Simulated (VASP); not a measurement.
# Sr (P6_3/mmc) in VASP: a series of runs

Runs on Sr. Level: LDA. Tasks: single point.

Program: VASP 6.6.1. These are calculated values, not measurements. Logs are shortened: lines on timing, memory, paths and dates and some standing lists are left out, and cuts for length are marked.

**1. The cell of the first run**

It takes space group P6_3/mmc (No. 194, hexagonal). Conventional cell: a = 4.296 Å, b = 4.296 Å, c = 7.026 Å, α = 90.00°, β = 90.00°, γ = 120.00°. Sr (site symmetry -6m2) has 12 Sr at 4.30 Å within 5.6 Å.

This isn't the form of Sr at room conditions, which is fcc.

**2. Single point, LDA (56.14 Å³/atom)**

The input, INCAR:

```
SYSTEM = Sr
  PREC = Accurate
  ENCUT = 520
  EDIFF = 1E-6
  ISMEAR = -1
  SIGMA = 0.08
  LREAL = .False.
  LASPH = .True.
  NELM = 100
  ALGO = Normal
  ISIF = 2
  LWAVE = .False.
  LCHARG = .True.
  GGA = CA
  LELF = .True.
  LVHAR = .True.
  NBANDS = 17
```

The input, KPOINTS:

```
regular mesh
0
Gamma
  10 10 5
  0 0 0
```

The input, POSCAR:

```
Sr
1.0
    4.2955853966      0.0000000000      0.0000000000
   -2.1477926983      3.7200860775      0.0000000000
    0.0000000000      0.0000000000      7.0264212286
Sr
2
Direct
    0.3333333333      0.6666666667      0.2500000000
    0.6666666667      0.3333333333      0.7500000000
```

Potentials or basis: VASP PAW LDA potentials, release 64 (Sr_sv).

On the command line:

```console
$ cat potpaw_LDA.64/Sr_sv/POTCAR > POTCAR
$ mpirun -np 1 vasp_std > vasp.out
```

OUTCAR:

```text
SYSTEM = Sr
   PREC = Accurate
   ENCUT = 520
   EDIFF = 1E-6
   ISMEAR = -1
   LREAL = .False.
   LASPH = .True.
   NELM = 100
   ISIF = 2
   GGA = CA

 ion  position               nearest neighbor table
   1  0.333  0.667  0.250-   2 4.30   2 4.30   2 4.30   2 4.30   2 4.30   2 4.30
   2  0.667  0.333  0.750-   1 4.30   1 4.30   1 4.30   1 4.30   1 4.30   1 4.30

  LATTYP: Found a hexagonal cell.
 ALAT       =     4.2955853966
 C/A-ratio  =     1.6357307747

  Lattice vectors:

 A1 = (   4.2955853966,   0.0000000000,   0.0000000000)
 A2 = (  -2.1477926983,   3.7200860775,   0.0000000000)
 A3 = (   0.0000000000,   0.0000000000,   7.0264212286)

Analysis of symmetry for initial positions (statically):
=====================================================================
 Subroutine PRICEL returns:
 Original cell was already a primitive cell.

 Routine SETGRP: Setting up the symmetry group for a
 hexagonal supercell.

 Subroutine GETGRP returns: Found 24 space group operations
 (whereof 12 operations were pure point group operations)
 out of a pool of 24 trial point group operations.

The static configuration has the point symmetry D_3d.
 The point group associated with its full space group is D_6h.

Analysis of symmetry for dynamics (positions and initial velocities):
=====================================================================
 Subroutine PRICEL returns:
 Original cell was already a primitive cell.

 Routine SETGRP: Setting up the symmetry group for a
 hexagonal supercell.

 Subroutine GETGRP returns: Found 24 space group operations
 (whereof 12 operations were pure point group operations)
 out of a pool of 24 trial point group operations.

The dynamic configuration has the point symmetry D_3d.
 The point group associated with its full space group is D_6h.

 Subroutine INISYM returns: Found 24 space group operations
 (whereof 12 operations are pure point group operations),
 and found     1 'primitive' translations

----------------------------------------------------------------------------------------

                                     Primitive cell

  volume of cell :     112.2818

  direct lattice vectors                    reciprocal lattice vectors
     4.295585397  0.000000000  0.000000000     0.232797141  0.134405492  0.000000000
    -2.147792698  3.720086077  0.000000000     0.000000000  0.268810984  0.000000000
     0.000000000  0.000000000  7.026421229     0.000000000  0.000000000  0.142319962

  length of vectors
     4.295585397  4.295585397  7.026421229     0.268810984  0.268810984  0.142319962

  position of ions in fractional coordinates (direct lattice)
     0.333333333  0.666666667  0.250000000
     0.666666667  0.333333333  0.750000000

  ion indices of the primitive-cell ions
   primitive index   ion index
                 1           1
                 2           2

----------------------------------------------------------------------------------------

 KPOINTS: regular mesh

Automatic generation of k-mesh.
 Grid dimensions read from file:
 generate k-points for:   10   10    5

 Generating k-lattice:

  Cartesian coordinates                     Fractional coordinates (reciprocal lattice)
     0.023279714  0.013440549  0.000000000     0.100000000  0.000000000  0.000000000
     0.000000000  0.026881098  0.000000000     0.000000000  0.100000000  0.000000000
     0.000000000  0.000000000  0.028463992     0.000000000  0.000000000  0.200000000

  Length of vectors
     0.026881098  0.026881098  0.028463992

  Shift w.r.t. Gamma in fractional coordinates (k-lattice)
     0.000000000  0.000000000  0.000000000

 Subroutine IBZKPT returns following result:
 ===========================================

 Found     42 irreducible k-points:

 Following reciprocal coordinates:
            Coordinates               Weight
  0.000000  0.000000  0.000000      1.000000
  0.100000  0.000000  0.000000      6.000000
  0.200000  0.000000  0.000000      6.000000
  0.300000  0.000000  0.000000      6.000000
  0.400000  0.000000  0.000000      6.000000
  0.500000  0.000000  0.000000      3.000000
[... 16 lines left out ...]
  0.300000  0.100000  0.200000     24.000000
  0.400000  0.100000  0.200000     24.000000
 [... further k-points ...]
   k-points           NKPTS =     42   k-points in BZ     NKDIM =     42   number of bands    NBANDS=     17
   number of dos      NEDOS =    301   number of ions     NIONS =      2
   total plane-waves  NPLWV =  55296
   dimension x,y,z NGX =    32 NGY =   32 NGZ =   54
   dimension x,y,z NGXF=    64 NGYF=   64 NGZF=  108
   ions per type =               2
   NGX,Y,Z   is equivalent  to a cutoff of  12.38, 12.38, 12.78 a.u.
   NGXF,Y,Z  is equivalent  to a cutoff of  24.77, 24.77, 25.55 a.u.
 SYSTEM =  Sr
   PREC   = accura    normal or accurate (medium, high low for compatibility)
   ISTART =      0    job   : 0-new  1-cont  2-samecut
   ICHARG =      2    charge: 1-file 2-atom 10-const
   ISPIN  =      1    spin polarized calculation?
   LNONCOLLINEAR =      F non collinear calculations
   LSORBIT =      F    spin-orbit coupling
   LASPH  =      T    aspherical Exc in radial PAW
   ENCUT  =  520.0 eV  38.22 Ry    6.18 a.u.   7.99  7.99 13.06*2*pi/ulx,y,z
   NELM   =    100;   NELMIN=  2; NELMDL= -5     # of ELM steps
   EDIFF  = 0.1E-05   stopping-criterion for ELM
   LREAL  =      F    real-space projection
   EDIFFG = 0.1E-04   stopping-criterion for IOM
   NSW    =      0    number of steps for IOM
   IBRION =     -1    ionic relax: 0-MD 1-quasi-New 2-CG
   NFREE  =      0    steps in history (QN), initial steepest desc. (CG)
   ISIF   =      2    stress and relaxation
   ISYM   =      2    0-nonsym 1-usesym 2-fastsym
   POTIM  = 0.5000    time-step for ionic-motion
   TEBEG  =    0.0;   TEEND  =   0.0 temperature during run
   PSTRESS=    0.0 pullay stress
   NELECT =      20.0000    total number of electrons
   NUPDOWN=      -1.0000    fix difference up-down
   EMIN   =  10.00;   EMAX   =-10.00  energy-range for DOS
   EFERMI =   0.00;   METHOD = LEGACY
   ISMEAR =    -1;   SIGMA  =   0.08  broadening in eV -4-tet -1-fermi 0-gaus
   EFERMI_NEDOS =   21; number of points for ismear=-14 and -15
   IALGO  =     38    algorithm
   IMIX   =      4    mixing-type and parameters
     AMIX     =   0.40;   BMIX     =  1.00
     AMIX_MAG =   1.60;   BMIX_MAG =  1.00
  volume/ion in A,a.u.               =      56.14       378.86
  Fermi-wavevector in a.u.,A,eV,Ry     =   0.921117  1.740659 11.543962  0.848457
  Thomas-Fermi vector in A             =   2.046498
   LORBIT       =      0    0 simple, 1 ext, 2 COOP (PROOUT), +10 PAW based schemes
   GGA     = CA    functional components
   LHFCALC =     F    Hartree Fock is set to
   AEXX    =    0.0000 exact exchange contribution
   IVDW    =     0    specifies the selected vdW correction
   LEPSILON=     F    determine dielectric tensor
   LRPA    =     F    only Hartree local field effects (RPA)
 non-spin polarized calculation
  energy-cutoff  :      520.00
  volume of cell :      112.28
 maximum number of plane-waves:      3044
 NGX is ok and might be reduce to    32

 number of electron      20.0000000 magnetization

 Free energy of the ion-electron system (eV)
  ---------------------------------------------------
  ext. energy  EPLUGINS =         0.00000000
  ---------------------------------------------------
  free energy    TOTEN  =        -3.73440614 eV

  energy without entropy =       -3.67463219  energy(sigma->0) =       -3.70451917

 E-fermi :   1.3559     XC(G=0):  -7.4922

 val. band max:        1.3340008264   @ k =   0.3000   0.3000   0.0000
 cond. band min:       1.3584663335   @ k =   0.3000   0.3000   0.0000
 fundamental gap:      0.0244655071
 Fermi energy:         1.3558569079

 k-point     1 :       0.0000    0.0000    0.0000
  band No.  band energies     occupation
      1     -35.1426      2.00000
      2     -35.1297      2.00000
      3     -17.3140      2.00000
      4     -17.1560      2.00000
      5     -17.1560      2.00000
      6     -17.1303      2.00000
[... 9 lines left out ...]
     16       3.9275      0.00000
     17       4.4282      0.00000

 k-point     2 :       0.1000    0.0000    0.0000
  band No.  band energies     occupation
      1     -35.1415      2.00000
      2     -35.1291      2.00000
      3     -17.3081      2.00000
      4     -17.1696      2.00000
      5     -17.1603      2.00000
      6     -17.1445      2.00000
[... 9 lines left out ...]
     16       4.0601      0.00000
     17       4.1777      0.00000

 k-point     3 :       0.2000    0.0000    0.0000
  band No.  band energies     occupation
      1     -35.1385      2.00000
      2     -35.1277      2.00000
      3     -17.2916      2.00000
      4     -17.2055      2.00000
      5     -17.1809      2.00000
      6     -17.1713      2.00000
[... 9 lines left out ...]
     16       4.0488      0.00000
     17       4.1088      0.00000

 k-point     4 :       0.3000    0.0000    0.0000
  band No.  band energies     occupation
      1     -35.1346      2.00000
      2     -35.1262      2.00000
      3     -17.2682      2.00000
      4     -17.2501      2.00000
      5     -17.2245      2.00000
      6     -17.1844      2.00000
[... 9 lines left out ...]
     16       4.5493      0.00000
     17       4.6523      0.00000

 k-point     5 :       0.4000    0.0000    0.0000
  band No.  band energies     occupation
      1     -35.1311      2.00000
      2     -35.1254      2.00000
      3     -17.2864      2.00000
      4     -17.2588      2.00000
      5     -17.2442      2.00000
      6     -17.1947      2.00000
[... 9 lines left out ...]
     16       5.0728      0.00000
     17       5.4387      0.00000

 k-point     6 :       0.5000    0.0000    0.0000
  band No.  band energies     occupation
      1     -35.1295      2.00000
      2     -35.1253      2.00000
      3     -17.3002      2.00000
      4     -17.2717      2.00000
      5     -17.2320      2.00000
      6     -17.1987      2.00000
[... 9 lines left out ...]
     16       5.5222      0.00000
     17       6.0412      0.00000

 k-point     7 :       0.1000    0.1000    0.0000
  band No.  band energies     occupation
      1     -35.1394      2.00000
      2     -35.1281      2.00000
      3     -17.2969      2.00000
      4     -17.1914      2.00000
      5     -17.1783      2.00000
      6     -17.1601      2.00000
[... 9 lines left out ...]
     16       3.9534      0.00000
     17       4.0504      0.00000

 k-point     8 :       0.2000    0.1000    0.0000
  band No.  band energies     occupation
      1     -35.1360      2.00000
      2     -35.1267      2.00000
      3     -17.2768      2.00000
      4     -17.2284      2.00000
      5     -17.2130      2.00000
      6     -17.1777      2.00000
[... 9 lines left out ...]
     16       4.2620      0.00000
     17       4.4521      0.00000
[... 203 lines left out ...]
      1     -35.1305      2.00000
      2     -35.1259      2.00000
      3     -17.2964      2.00000
      4     -17.2702      2.00000
      5     -17.2229      2.00000
      6     -17.1909      2.00000
[... 9 lines left out ...]
     16       5.0233      0.00000
     17       5.1197      0.00000

 k-point    20 :       0.5000    0.0000    0.2000
  band No.  band energies     occupation
      1     -35.1291      2.00000
      2     -35.1257      2.00000
      3     -17.3080      2.00000
      4     -17.2827      2.00000
      5     -17.2156      2.00000
      6     -17.1946      2.00000
[... 9 lines left out ...]
     16       5.3365      0.00000
     17       5.4303      0.00000

 k-point    21 :       0.1000    0.1000    0.2000
  band No.  band energies     occupation
      1     -35.1383      2.00000
      2     -35.1292      2.00000
      3     -17.2844      2.00000
      4     -17.1867      2.00000
      5     -17.1832      2.00000
      6     -17.1639      2.00000
[... 9 lines left out ...]
     16       4.0591      0.00000
     17       4.4454      0.00000

 k-point    22 :       0.2000    0.1000    0.2000
  band No.  band energies     occupation
      1     -35.1351      2.00000
      2     -35.1276      2.00000
      3     -17.2743      2.00000
      4     -17.2233      2.00000
      5     -17.2135      2.00000
      6     -17.1784      2.00000
[... 9 lines left out ...]
     16       4.2795      0.00000
     17       4.5978      0.00000

 k-point    23 :       0.3000    0.1000    0.2000
  band No.  band energies     occupation
      1     -35.1316      2.00000
      2     -35.1262      2.00000
      3     -17.2821      2.00000
      4     -17.2572      2.00000
      5     -17.2251      2.00000
      6     -17.1926      2.00000
[... 9 lines left out ...]
     16       4.6307      0.00000
     17       5.1431      0.00000

 k-point    24 :       0.4000    0.1000    0.2000
  band No.  band energies     occupation
      1     -35.1291      2.00000
      2     -35.1257      2.00000
      3     -17.3004      2.00000
      4     -17.2762      2.00000
      5     -17.2189      2.00000
      6     -17.1981      2.00000
[... 9 lines left out ...]
     16       5.0289      0.00000
     17       5.3314      0.00000

 [... further k-points ...]

------------------------ aborting loop because EDIFF is reached ----------------------------------------

  FORCE on cell =-STRESS in cart. coord.  units (eV):
  Direction    XX          YY          ZZ          XY          YZ          ZX
  --------------------------------------------------------------------------------------
  -------------------------------------------------------------------------------------
  Total       -1.0499333     -1.0499333     -1.0162520      0.0000000      0.0000000      0.0000000
  in kB      -14.9817568    -14.9817568    -14.5011507      0.0000000      0.0000000      0.0000000
  external PRESSURE =     -14.8215548 kB  Pullay stress =       0.0000000 kB

 VOLUME and BASIS-vectors are now :
 -----------------------------------------------------------------------------
  energy-cutoff  :      520.00
  volume of cell :      112.28
      direct lattice vectors                 reciprocal lattice vectors
     4.295585397  0.000000000  0.000000000     0.232797141  0.134405492  0.000000000
    -2.147792698  3.720086077  0.000000000     0.000000000  0.268810984  0.000000000
     0.000000000  0.000000000  7.026421229     0.000000000  0.000000000  0.142319962

 POSITION                                       TOTAL-FORCE (eV/Angst)
 -----------------------------------------------------------------------------------
     -0.00000      2.48006      1.75661        -0.000000      0.000000      0.000000
      2.14779      1.24003      5.26982         0.000000      0.000000      0.000000
 -----------------------------------------------------------------------------------
    total drift:                                0.000000     -0.000000      0.000000

  FREE ENERGIE OF THE ION-ELECTRON SYSTEM (eV)
  ---------------------------------------------------
  free  energy   TOTEN  =        -3.7344061417 eV

  energy  without entropy=       -3.6746321893  energy(sigma->0) =       -3.70451917
```

It took 35 s on 1 thread of AMD EPYC 9R45 (Zen 5), shared host; peak memory 0.19 GiB.

What came out:

- Free energy: -3.7344 eV
- Pressure: -1.5 GPa
- Band gap on the k mesh: zero (bands 10 and 11 overlap by 0.12 eV)

Levels at points of the mesh, in eV from the Fermi level:
```
           k point  band 6  band 7  band 8  band 9  band 10  band 11  band 12  band 13  band 14  band 15
(0.00, 0.00, 0.00)  -18.49  -18.49  -18.48   -3.64    -1.18     0.09     2.17     2.19     2.19     2.57
(0.50, 0.00, 0.00)  -18.55  -18.53  -18.51   -1.15    -0.53     0.07     0.23     1.27     1.81     2.08
```

(Continued in part 2 of 2.)

The gap in the log of VASP goes by the Fermi energy; the results here count the filled bands.